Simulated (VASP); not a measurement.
A run of VASP 6.6.1 is set up as follows.

The input INCAR:

```
SYSTEM = Mg3Mn
ALGO = Fast
EDIFF = 1E-7
ENCUT = 520
GGA = PE
ISIF = 2
ISMEAR = 0
LASPH = .True.
LCHARG = .False.
LREAL = .False.
LWAVE = .False.
NBANDS = 18
NELM = 60
PREC = Accurate
SIGMA = 0.1
```

KPOINTS

```
k-points
0
Gamma
  10 10 10
  0 0 0
```

The input POSCAR:

```
Mg3Mn
1.0
    4.1435864663      0.0000000000      0.0000000000
    0.0000000000      4.1435864663      0.0000000000
    0.0000000000      0.0000000000      4.1435864663
Mg Mn
3 1
Direct
    0.5000000000      0.5000000000      0.0000000000
    0.5000000000      0.0000000000      0.5000000000
    0.0000000000      0.5000000000      0.5000000000
    0.0000000000      0.0000000000      0.0000000000
```

Potentials or basis: VASP PAW PBE potentials, release 64 (Mg, Mn_pv).

The run is started by

```console
$ cat potpaw_PBE.64/Mg/POTCAR potpaw_PBE.64/Mn_pv/POTCAR > POTCAR
$ mpirun -np 1 vasp_std > vasp.out
```

Task: Estimate the pressure.

Result: -0.1 GPa.

Task: What does it give for the band gap on the k mesh?

Result: Zero (an odd number of electrons rules out a gap without spin polarisation).

Caveat: the run has no spin polarisation. Spin polarisation is off, so any magnetic state and its effect on volume and gap are missing.

The PBE single point behind this (4 atoms in its input) needed 50 s of wall time on one MPI rank of Intel Xeon Platinum 8488C (Sapphire Rapids). The host was shared, so the time is rough.
